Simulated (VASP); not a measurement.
Runs of VASP 6.6.1 on MnPt2. The structure is trigonal, space group P-3m1 (No. 164). Conventional cell: a = 2.858 Å, b = 2.858 Å, c = 6.533 Å, α = 90.00°, β = 90.00°, γ = 120.00°. Mn (site symmetry -3m) has 6 Pt at 2.64 Å and 6 Mn at 2.86 Å within 3.5 Å. Pt (site symmetry 3m) has 3 Mn at 2.64 Å and 9 Pt at 2.86 to 2.91 Å within 3.5 Å. 

| level | k mesh | cutoff (eV) | smearing | gap on the mesh (eV) | pressure (GPa) | moment (μB) | largest force (eV/Å) |
| --- | --- | --- | --- | --- | --- | --- | --- |
| PBE | 3 × 3 × 1 | 500 | methfessel-paxton 0.016 eV | none | -3.0 | 3.67 | 0.49 |
| PBE | 5 × 5 × 2 | 500 | gaussian 0.1 eV | none | 0.5 | 4.22 | 0.01 |
| r2SCAN | 3 × 3 × 1 | 550 | gaussian 0.1 eV | none | -4.5 | 3.67 | 0.23 |
| PBE+D3(BJ) | 1 × 6 × 1 | 500 | gaussian 0.1 eV | none | -21.8 | (b) | 0.30 |
| PBE | 3 × 3 × 1 | 500 | methfessel-paxton 0.136057 eV | none | -3.3 | 3.66 | 0.45 |
| PBE | 6 × 1 × 1 | 500 | gaussian 0.1 eV | none | -15.7 | (a) | 0.30 |

Alike in all rows: task single point; potentials or basis VASP PAW PBE potentials, release 64 (Mn_pv, Pt); spin collinear, ferromagnetic start; cell as given.

Estimate the missing entries.

(a) 2.68; (b) 2.67.

Caveats: all runs use coarse meshes; spin-orbit coupling is left out, which moves the levels of the heavy elements; the PAW data sets were made with another functional, which shifts forces and pressure a little (at least some runs).

A k mesh can miss the band edges, and the runs leave out spin-orbit coupling on Pt.

A gap of «none» marks levels without a gap at the run's occupations.

Wall-clock times with 3 atoms in the input: PBE single point (4 runs), 16 to 33 s each; PBE+D3(BJ) single point, 22 s; r2SCAN single point, 56 s. They ran on one MPI rank of Intel Xeon (Emerald Rapids) or Intel Xeon 8481C. Launch command: `mpirun -np 1 vasp_std > vasp.out`. This isn't a like-for-like benchmark. The hosts were shared with other jobs.
